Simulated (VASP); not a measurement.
A run of VASP 6.6.1 is set up as follows.

File INCAR:

```
PREC = Accurate
ENCUT = 500
EDIFF = 1E-6
ISMEAR = 0
SIGMA = 0.1
LREAL = False
LASPH = True
NELM = 120
ALGO = Normal
ISIF = 2
LWAVE = False
LCHARG = False
GGA = PS
IVDW = 13
NBANDS = 21
GGA_COMPAT = False
```

KPOINTS

```
regular mesh
0
Gamma
  18 18 10
```

POSCAR

```
Ru
1.0
    2.6805245967      0.0000000000      0.0000000000
   -1.3402622984      2.3214023962      0.0000000000
    0.0000000000      0.0000000000      4.2398746388
Ru
2
Direct
    0.3333333333      0.6666666667      0.2500000000
    0.6666666667      0.3333333333      0.7500000000
```

Potentials or basis: VASP PAW PBE potentials, release 64 (Ru_pv).

Command:

```console
$ cat potpaw_PBE.64/Ru_pv/POTCAR > POTCAR
$ mpirun -np 1 vasp_std > vasp.out
```

Task: Estimate the dispersion energy per atom.

Result: -0.313 eV.

Task: Estimate the pressure.

Result: 0.0 GPa.

Caveat: the PAW data sets were made with another functional, which shifts forces and pressure a little.

Cost: the PBEsol+D4 single point behind this (2 atoms in its input) needed 70 s of wall time on one MPI rank of Intel Xeon 8481C. The host was shared, so the time is rough.
